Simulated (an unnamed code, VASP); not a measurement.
Two plane-wave programs on NaF

INCAR

```
SYSTEM = NaF
PREC     = Accurate       ! precision mode
ENCUT    = 520            ! plane-wave cutoff, eV
EDIFF    = 1E-6           ! SCF threshold, eV
ISMEAR   = 0              ! smearing method
SIGMA    = 0.01           ! smearing width, eV
LREAL    = .FALSE.        ! projectors in reciprocal space
LASPH    = .TRUE.         ! aspherical terms in the spheres
NELM     = 60             ! most SCF steps
ALGO     = Normal         ! electronic algorithm
ISIF     = 2              ! what is computed and relaxed
LWAVE    = .FALSE.        ! write WAVECAR
LCHARG   = .FALSE.        ! write CHGCAR
GGA      = PE             ! functional
NBANDS   = 22             ! bands
```

File KPOINTS:

```
Automatic mesh
0
G
  6 6 4
  0 0 0
```

The input POSCAR:

```
NaF
1.0
    3.9810422367      0.0000000000      0.0000000000
   -1.9905211184      3.4476837106      0.0000000000
    0.0000000000      0.0000000000      4.7017053157
Na F
2 2
Direct
    0.3333333333      0.6666666667     -0.0624981074
    0.6666666667      0.3333333333      0.4375018926
    0.3333333333      0.6666666667      0.4374981074
    0.6666666667      0.3333333333      0.9374981074
```

Input for the unnamed code:

```yaml
crystal:
  lattice:
    - [3.9810422367, 0.0, 0.0]
    - [-1.9905211184, 3.4476837106, 0.0]
    - [0.0, 0.0, 4.7017053157]
  atoms:
    - { symbol: Na, position: [0.3333333333, 0.6666666667, -0.0624981074] }
    - { symbol: Na, position: [0.6666666667, 0.3333333333, 0.4375018926] }
    - { symbol: F, position: [0.3333333333, 0.6666666667, 0.4374981074] }
    - { symbol: F, position: [0.6666666667, 0.3333333333, 0.9374981074] }
kpoints:
  mp_grid: { grid: [6, 6, 4] }
hamiltonian:
  xc: pbe
scf:
  occupations: { method: fixed }
  n_extra_bands: 5
output:
  forces: true
  stress: true
  eigenvalues: true
```

Alike in both runs: task single point; functional PBE; k mesh 6 × 6 × 4; no spin polarisation.

|  | VASP | unnamed code |
| --- | --- | --- |
| version | VASP 6.6.1 | unnamed code |
| potentials or method | VASP PAW PBE potentials, release 64 (Na_pv, F) | plane waves, PAW |
| plane-wave cutoff (eV) | 520 | 420 |
| occupations | gaussian, width 0.01 eV | fixed |
| valence electrons in the cell | 28 | 32 |

VASP gave:

```
gap on the k mesh at the Fermi level (eV)                     : 5.39
pressure (GPa)                                                : -1.1
traceless stress, the component that is largest in VASP (GPa) : -0.11
```

Problem. Estimate the unnamed code's values.

Solution. gap on the k mesh at the Fermi level (eV): 5.40; pressure (GPa): -1.0; traceless stress, the component that is largest in VASP (GPa): -0.10.

VASP's potentials hold 28 valence electrons a cell and the unnamed code's 32, so a difference there can come from the potentials and not from the codes. The unnamed code's warnings: structure snapped to symmetry.

Run times:

- unnamed code: 0.64 s of wall time on 2 threads of an Arm Neoverse V2, started by `dft run input.yaml --threads 2 --pin off --max-ram 2764MiB --backend cpu --events-out ev --progress --plain --runs-dir out`.

Each run was timed once on a shared host, so it is rough. A run may also have computed things that aren't shown. The unnamed code was a development build. These times show the scale of the cost.
